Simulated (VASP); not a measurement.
Input of a VASP 6.6.1 run:

File INCAR:

```
PREC = Accurate ; ENCUT = 1340
EDIFF = 1E-6 ; ISMEAR = 0
SIGMA = 0.02 ; LREAL = False
LASPH = True ; NELM = 120
ALGO = Normal ; ISIF = 2
LWAVE = False ; LCHARG = False
NBANDS = 35 ; GGA_COMPAT = False
```

The input KPOINTS:

```
regular mesh
0
Gamma
  6 6 6
```

Contents of POSCAR:

```
Al2O3
1.0
    2.3644163013      1.3650963880      4.2965711426
   -2.3644163013      1.3650963880      4.2965711426
    0.0000000000     -2.7301927761      4.2965711426
Al O
4 6
Direct
    0.3519818778      0.3519818778      0.3519818778
    0.1480181222      0.1480181222      0.1480181222
    0.6480181222      0.6480181222      0.6480181222
    0.8519818778      0.8519818778      0.8519818778
    0.5558296989      0.9441703011      0.2500000000
    0.2500000000      0.5558296989      0.9441703011
    0.9441703011      0.2500000000      0.5558296989
    0.4441703011      0.0558296989      0.7500000000
    0.7500000000      0.4441703011      0.0558296989
    0.0558296989      0.7500000000      0.4441703011
```

Potentials or basis: VASP PAW LDA potentials, release 64 (Al, O_h).

The run is started by

```bash
$ cat potpaw_LDA.64/Al/POTCAR potpaw_LDA.64/O_h/POTCAR > POTCAR
$ mpirun -np 1 vasp_std > vasp.out
```

(1) Estimate the band gap on the k mesh.

(2) Predict the largest force.

(3) Estimate the pressure.

Results:

(1) 6.45 eV.

(2) 0.007 eV/Å.

(3) 0.5 GPa.

**The experiment to reproduce.**

“Multi-petahertz electron interference in Cr:Al2O3 solid-state material”, 2018, pmc:5906618 quotes, for a bulk crystal of Al2O3: band gap 8.7 eV (optical).

Against the measured gap of Al2O3, 8.7 eV (optical; quoted in “Multi-petahertz electron interference in Cr:Al2O3 solid-state material”, 2018, pmc:5906618), the calculated 6.45 eV is off by -2.25 eV. The value is that of LDA on a finite k mesh, which can miss the band edges, without temperature or zero-point motion. Semilocal functionals fall short of measured gaps as a rule.

The LDA single point behind this (10 atoms in its input) needed 10 min (wall time) on one MPI rank of AMD EPYC 7R13 (Zen 3). The host was shared, so the time is rough.
